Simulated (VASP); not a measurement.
Set up this calculation in VASP 6.6.1, as the native input.

| Property | Result |
| --- | --- |
| Task | single point |
| Functional | PBE |
| Potentials or basis | VASP PAW PBE potentials, release 64 (B, Ru_pv) |
| Cutoff | 500 eV |
| k mesh | 6 × 6 × 4 |
| Occupations | gaussian, width 0.1 eV |
| Spin | no spin polarisation |
| Dipole correction | no |
| Further INCAR settings | ALGO = Normal; EDIFF = 1e-06; NBANDS = 24 |

The structure of B5Ru lies in POSCAR:

```
B5Ru
1.0
    2.9074844861      0.0000000000      0.0000000000
   -1.4537422431      2.5179554261      0.0000000000
    0.0000000000      0.0000000000      6.3315365206
B Ru
5 1
Direct
    0.3333333333      0.6666666667      0.7172215569
    0.6666666667      0.3333333333      0.7172215569
    0.6666666667      0.3333333333      0.2827784431
    0.3333333333      0.6666666667      0.2827784431
    0.0000000000      0.0000000000      0.5000000000
    0.0000000000      0.0000000000      0.0000000000
```

The cell was generated, and may not be a known phase.

One way to write it, as run:

INCAR

```
SYSTEM = B5Ru
ALGO = Normal
EDIFF = 1E-6
ENCUT = 500
GGA = PE
GGA_COMPAT = .FALSE.
ISIF = 2
ISMEAR = 0
LASPH = .TRUE.
LCHARG = .TRUE.
LELF = .TRUE.
LREAL = .FALSE.
LVHAR = .TRUE.
LWAVE = .FALSE.
NBANDS = 24
NELM = 120
PREC = Accurate
SIGMA = 0.1
```

KPOINTS

```
k-points
0
G
  6 6 4
  0 0 0
```

Potentials or basis: VASP PAW PBE potentials, release 64 (B, Ru_pv).

The run is started by

```bash
$ cat potpaw_PBE.64/B/POTCAR potpaw_PBE.64/Ru_pv/POTCAR > POTCAR
$ mpirun -np 1 vasp_std > vasp.out
```

It gave:

```json
{"Pressure": "0.2 GPa", "Largest force": "0.004 eV/Å", "Band gap on the k mesh": "zero (an odd number of electrons rules out a gap without spin polarisation)"}
```

Caveat: the k points lie up to 0.42 Å⁻¹ apart, too coarse for converged energies and pressures of a metal; an odd number of electrons without spin polarisation forces a metal; a magnetic or distorted state may lie lower.

Wall time 22 s on 1 thread of Intel Xeon 8481C, with other jobs on the host, peak memory 0.17 GiB.
